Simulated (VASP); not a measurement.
H3ClO, 5 atoms in the cell. It takes space group R3m (No. 160, trigonal). Conventional cell: a = 4.662 Å, b = 4.662 Å, c = 9.927 Å, α = 90.00°, β = 90.00°, γ = 120.00°. H (site symmetry m) has 1 O at 1.00 Å within 1.4 Å. Cl (site symmetry 3m) has 3 H at 1.86 Å within 2.5 Å. Within 1.4 Å of O (site symmetry 3m) lie 3 H at 1.00 Å.  This cell differs from its parent crystal: strain -0.025 along x and y, -0.050 along z.

* Program: VASP 6.6.1
* Task: single point
* Functional: PBEsol
* Potentials or basis: VASP PAW PBE potentials, release 64 (H, Cl, O)
* Cutoff: 600 eV
* k mesh: 6 × 6 × 6
* Occupations: gaussian, width 0.05 eV
* Spin: no spin polarisation
* Dipole correction: no
* Further INCAR settings: ALGO = Normal; EDIFF = 1e-06; NBANDS = 16

Potentials or basis: VASP PAW PBE potentials, release 64 (H, Cl, O).

The run is started by

```sh
$ cat potpaw_PBE.64/H/POTCAR potpaw_PBE.64/Cl/POTCAR potpaw_PBE.64/O/POTCAR > POTCAR
$ mpirun -np 1 vasp_std > vasp.out
```

Hardware: 1 thread of Intel Xeon 8481C (shared host).

Q: How long does it take, and how much memory?

A: Run time: 64 s on 1 thread of Intel Xeon 8481C, on a shared host, peak memory 0.21 GiB. Counts: scf iterations 14, k points 32.
